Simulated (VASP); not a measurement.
Bi: single point with LDA

Bi:

```
CELL_PARAMETERS angstrom
4.53900 0.00000 -0.06809
-2.26950 3.93089 0.03404
-0.17744 0.00000 11.82900
ATOMIC_POSITIONS crystal
Bi 0.33333 0.66667 0.25000
Bi 0.66667 0.33333 0.75000
```

This cell differs from its parent crystal: strain -0.0300 x Voigt [0, 0, 0, 0, 1, 0].

```yaml
Program: VASP 6.6.1
Task: single point
Functional: LDA
Potentials_or_basis: VASP PAW LDA potentials, release 64 (Bi_d)
Cutoff: 520 eV
k_mesh: 12 × 12 × 4
Occupations: gaussian, width 0.15 eV
Spin: no spin polarisation
```

```yaml
Pressure: -3.6 GPa
Band_gap_on_the_k_mesh: zero (bands 15 and 16 overlap by 2.13 eV)
```

Stress tensor (GPa, compression positive):
```
-5.22  0.00  0.06
 0.00 -5.22  0.00
 0.06  0.00 -0.48
```

Levels at points of the mesh, in eV from the Fermi level:
```tsv
k point	band 12	band 13	band 14	band 15	band 16	band 17	band 18	band 19
(0.00, 0.00, 0.00)	-10.33	-0.85	-0.34	1.37	1.37	1.38	1.39	2.96
(0.50, 0.00, 0.00)	-10.00	-1.41	-1.37	0.06	0.20	0.68	0.71	4.71
(0.00, 0.50, 0.00)	-10.00	-1.41	-1.37	0.06	0.21	0.68	0.71	4.71
(0.00, 0.00, 0.50)	-10.33	-0.62	-0.62	1.38	1.38	1.38	1.38	3.72
(0.50, 0.00, 0.50)	-10.00	-1.40	-1.39	0.12	0.16	0.70	0.70	4.61
(0.00, 0.50, 0.50)	-10.01	-1.39	-1.39	0.14	0.14	0.70	0.70	4.63
```

Run time: 4.8 min on 1 thread of Intel(R) Xeon(R) 6975P-C (Granite Rapids), on a shared host, peak memory 0.68 GiB.

Caveat: the cell differs from its parent crystal (strain -0.0300 x Voigt [0, 0, 0, 0, 1, 0]); the cell stands under tension; spin-orbit coupling is left out, which moves the levels of the heavy elements.
